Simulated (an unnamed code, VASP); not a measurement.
# One calculation of Ge, two programs

```
CELL_PARAMETERS angstrom
5.12410 2.95840 2.02900
-5.12410 2.95840 2.02900
0.00000 -5.91680 2.02900
ATOMIC_POSITIONS crystal
Ge 0.71604 0.71604 0.71604
Ge 0.28396 0.28396 0.28396
Ge 0.02894 0.72536 0.53229
Ge 0.53229 0.02894 0.72536
Ge 0.72536 0.53229 0.02894
Ge 0.97106 0.27464 0.46771
Ge 0.46771 0.97106 0.27464
Ge 0.27464 0.46771 0.97106
```

Alike in both runs: task single point; functional LDA; k mesh 9 × 9 × 9; occupations gaussian, width 0.15 eV; no spin polarisation.

```csv
,VASP,unnamed code
version,VASP 6.6.1,unnamed code
potentials or method,"VASP PAW LDA potentials, release 64 (Ge_d)","scalar-relativistic, plane waves, PAW"
plane-wave cutoff (eV),520,420
valence electrons in the cell,112,112
```

VASP gave:

* gap on the k mesh at the Fermi level (eV): none
* pressure (GPa): -7.9
* traceless stress, the component that is largest in VASP (GPa): 0.17
* rms of the force components (eV/Å): 0.180

**Question.** What did the unnamed code give for the same quantities?

**Answer.** gap on the k mesh at the Fermi level (eV): none; pressure (GPa): -7.9; traceless stress, the component that is largest in VASP (GPa): 0.18; rms of the force components (eV/Å): 0.181.

The unnamed code warns that its potentials were made for another functional, while VASP's fit it. LDA's correlation is that of Perdew and Zunger in VASP and of Perdew and Wang (1992) in the unnamed code. Atom by atom the forces differ by 0.001 eV/Å (rms over components). A gap of «none» marks a metal or a gap that the smearing closes.

How long it took:

|  | VASP | unnamed code |
| --- | --- | --- |
| wall time | not given | 6.6 s |
| run on | 4 cores (one MPI rank each) | 4 threads |
| processor | virtual AMD Turin | AMD EPYC 9R45 (Zen 5) |
| launch command | `mpirun -np 4 vasp_std > vasp.out` | `dft run input.yaml --threads 4 --pin off --max-ram 8192MiB --backend cpu --events-out ev --progress --plain --runs-dir out` |

Each run was timed once on a host shared with other jobs, which can slow it. A run may also have computed things that aren't shown. The unnamed code was a development build. These times show the scale of the cost.
